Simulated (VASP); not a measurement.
Crystal: V.

```xyz
3
Lattice="4.2751 0.0000 0.0000 -2.1376 3.7024 0.0000 0.0000 0.0000 2.6206" Properties=species:S:1:pos:R:3 pbc="T T T"
V     0.0000    0.0000    0.0000
V     0.0000    2.4682    1.3103
V     2.1376    1.2341    1.3103
```

This isn't the form of V at room conditions, which is bcc.

```yaml
Program: VASP 6.6.1
Task: relaxation of cell and atoms
Functional: LDA
Potentials_or_basis: VASP PAW LDA potentials, release 64 (V_sv)
Cutoff: 600 eV
k_mesh: 9 × 9 × 12
Occupations: fermi-dirac, width 0.1 eV
Spin: no spin polarisation
```

At the start: pressure -12.7 GPa; volume 13.83 Å³/atom.

Task: Where does the relaxation end?

Result: Over 9 steps the energy falls by 164.0 meV/atom and the volume is 12.76 Å³/atom (-7.7 %); space group P6/mmm (No. 191, to 0.1 Å) before and after.

Step by step:
```
step  energy change (eV)  largest force (eV/Å)  pressure (GPa)  volume (Å³)
   1              0.0000                0.0000          -12.68        41.48
   2             -0.2829                0.0000           20.52        35.11
   3             -0.3753                0.0000            7.56        36.97
   4             -0.4801                0.0000            2.47        37.90
   5             -0.4857                0.0000            3.11        37.74
   6             -0.4856                0.0000           -3.12        38.90
   7             -0.4918                0.0000           -0.08        38.31
   8             -0.4918                0.0000           -0.01        38.30
   9             -0.4919                0.0000            0.02        38.29
```

Final structure:
```
V
1.0
     4.36768    0.00000    0.00000
    -2.18384    3.78252    0.00000
     0.00000    0.00000    2.31776
V
3
Direct
  0.00000 0.00000 0.00000
  0.33333 0.66667 0.50000
  0.66667 0.33333 0.50000
```

Cost: the LDA cell relaxation behind this (3 atoms in its input) took 9.3 min of wall time on one MPI rank of Intel Xeon 8481C. The command was `mpirun -np 1 vasp_std > vasp.out`. The host was shared with other jobs.
